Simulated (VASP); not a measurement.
Al6N5 (a cell with a defect), 11 atoms in the cell. The cell holds a defect, 11 atoms: a = 5.340 Å, b = 5.340 Å, c = 5.340 Å, α = 65.01°, β = 65.01°, γ = 65.01°.  This cell differs from its parent crystal: atoms taken out, atom 10 moved 0.500 of the way to it and -0.175 Å across, host rigid.

* Program: VASP 6.6.1
* Task: single point
* Functional: PBE
* Potentials or basis: VASP PAW PBE potentials, release 64 (Al, N)
* Cutoff: 520 eV
* k mesh: 6 × 6 × 6
* Occupations: gaussian, width 0.05 eV
* Spin: no spin polarisation
* Dipole correction: no
* Charge: 3
* Further INCAR settings: ALGO = Normal; EDIFF = 1e-06; NBANDS = 32; NELECT = 40.0

Potentials or basis: VASP PAW PBE potentials, release 64 (Al, N).

The run is started by

```console
$ cat potpaw_PBE.64/Al/POTCAR potpaw_PBE.64/N/POTCAR > POTCAR
$ mpirun -np 1 vasp_std > vasp.out
```

Hardware: 1 thread of Intel(R) Xeon(R) Platinum 8488C (Sapphire Rapids), with other jobs on the host.

Task: How long does it take, and how much memory?

Result: Wall time 5.3 min on 1 thread of Intel(R) Xeon(R) Platinum 8488C (Sapphire Rapids) (shared host), peak memory 0.44 GiB. Counts: scf iterations 16, k points 112.
